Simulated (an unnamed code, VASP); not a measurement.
One calculation of Nb2PdSe5, two programs

The input INCAR:

```
SYSTEM = Nb2PdSe5
PREC = Accurate
ENCUT = 600
EDIFF = 1E-7
ISMEAR = 0
SIGMA = 0.15
LREAL = .FALSE.
LASPH = .TRUE.
NELM = 80
ALGO = Normal
ISIF = 3
LWAVE = .FALSE.
LCHARG = .FALSE.
GGA = PE
IBRION = 2
NSW = 36
EDIFFG = -0.08
```

File KPOINTS:

```
regular mesh
0
G
  3 3 2
  0 0 0
```

POSCAR

```
Nb2PdSe5
1.0
    4.3013628300      0.0000000000      0.0000000000
    0.0000000000      4.3013628300      0.0000000000
    0.0000000000      0.0000000000      9.4308437800
Nb Pd Se
2 1 5
Direct
    0.0000000000      0.0000000000      0.0000000000
    0.5000000000      0.5000000000      0.5000000000
    0.0000000000      0.0000000000      0.5000000000
    0.0000000000      0.5000000000      0.2623090100
    0.5000000000      0.0000000000      0.7376909900
    0.5000000000      0.0000000000      0.2623090100
    0.0000000000      0.5000000000      0.7376909900
    0.5000000000      0.5000000000      0.0000000000
```

Input for the unnamed code:

```yaml
crystal:
  lattice:
    - [4.30136283, 0.0, 0.0]
    - [0.0, 4.30136283, 0.0]
    - [0.0, 0.0, 9.43084378]
  atoms:
    - { symbol: Nb, position: [0.0, 0.0, 0.0] }
    - { symbol: Nb, position: [0.5, 0.5, 0.5] }
    - { symbol: Pd, position: [0.0, 0.0, 0.5] }
    - { symbol: Se, position: [0.0, 0.5, 0.26230901] }
    - { symbol: Se, position: [0.5, 0.0, 0.73769099] }
    - { symbol: Se, position: [0.5, 0.0, 0.26230901] }
    - { symbol: Se, position: [0.0, 0.5, 0.73769099] }
    - { symbol: Se, position: [0.5, 0.5, 0.0] }
basis:
  ecutwfc: 420
kpoints:
  mp_grid: { grid: [3, 3, 2] }
hamiltonian:
  xc: pbe
scf:
  occupations: { method: gaussian, width: 0.15 }
  lower_state_search: "off"
output:
  forces: true
  stress: true
  eigenvalues: true
relax:
  adjacent_minimum: "off"
  f_tol: 0.08
  max_steps: 16
  cell: { stress_tol: 0.8 }
```

Change from the starting cell: species swapped into the Al5CuMo2 type (P4/mmm, No. 123).

Alike in both runs: task relaxation of cell and atoms; functional PBE; k mesh 3 × 3 × 2; occupations gaussian, width 0.15 eV; no spin polarisation.

```csv
,VASP,unnamed code
version,VASP 6.6.1,unnamed code
potentials or method,"VASP PAW PBE potentials, release 64 (Nb_sv, Pd, Se)","scalar-relativistic, plane waves, PAW"
plane-wave cutoff (eV),600,420
valence electrons in the cell,66,124
```

|  | VASP | unnamed code | unnamed code less VASP |
| --- | --- | --- | --- |
| gap on the k mesh at the Fermi level, each at its own relaxed structure (eV) | none | none | - |
| relaxed volume (Å³/atom) | 18.52 | 18.52 | +0.008 |
| relaxed length of the cell vector where the two differ most in proportion (Å) | 8.144 | 8.198 | +0.0532 |

A gap of «none» marks a metal or a gap that the smearing closes. VASP's potentials hold 66 valence electrons a cell and the unnamed code's 124, so a difference there can come from the potentials and not from the codes.

The k mesh is coarse, so the values compare programs but aren't converged. Noted on VASP's run: the volume moved by over 15 %.

Time and hardware:

|  | unnamed code | VASP |
| --- | --- | --- |
| wall time | 34 s | not given |
| run on | 1 thread | 1 core |
| processor | Intel Xeon Platinum 8375C (Ice Lake) | Intel Xeon 8259CL |
| launch command | `dft run input.yaml --threads 1 --pin off --max-ram 2560MiB --backend cpu --events-out ev --progress --plain --runs-dir out` | `mpirun -np 1 vasp_std > vasp.out` |

Each time is that of a single run on a shared host, so it is rough. The unnamed code's time covers its whole relaxation, of 6 steps. The unnamed code was a development build. These times show the scale of the cost.
